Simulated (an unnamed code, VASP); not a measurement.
One calculation of Cu, two programs

```
Cu
1.0
    -1.45561    1.45561    1.21224
     1.45561   -1.45561    1.21224
     1.45561    1.45561   -1.21224
Cu
1
Direct
  0.00000 0.00000 0.00000
```

Alike in both runs: task single point; functional LDA; k mesh 24 × 24 × 24; occupations gaussian, width 0.15 eV; no spin polarisation.

```csv
,VASP,unnamed code
version,VASP 6.6.1,unnamed code
potentials or method,"VASP PAW LDA potentials, release 64 (Cu)","scalar-relativistic, plane waves, PAW"
plane-wave cutoff (eV),520,520
valence electrons in the cell,11,19
```

The unnamed code gave:

* gap on the k mesh at the Fermi level (eV): none
* pressure (GPa): 15.1
* traceless stress, the component that is largest in VASP (GPa): 7.46

**Question.** Estimate VASP's values.

**Answer.** gap on the k mesh at the Fermi level (eV): none; pressure (GPa): 16.1; traceless stress, the component that is largest in VASP (GPa): 7.55.

The unnamed code warns that its potentials were made for another functional, while VASP's fit it. LDA's correlation is that of Perdew and Zunger in VASP and of Perdew and Wang (1992) in the unnamed code. A gap of «none» marks a metal or a gap that the smearing closes. VASP's potentials hold 11 valence electrons a cell and the unnamed code's 19, so a difference there can come from the potentials and not from the codes.

Cost of the runs:

|  | VASP | unnamed code |
| --- | --- | --- |
| wall time | not given | 5.5 s |
| run on | 1 core | 1 thread |
| processor | AMD EPYC 7R13 (Zen 3) | AMD EPYC 9R45 (Zen 5) |
| launch command | `mpirun -np 1 vasp_std > vasp.out` | `dft run input.yaml --threads 1 --pin off --max-ram 2048MiB --backend cpu --events-out ev --progress --plain --runs-dir out` |

Each time is that of a single run on a host shared with other jobs, which can slow it. A run may also have computed things that aren't shown. The unnamed code was a development build.
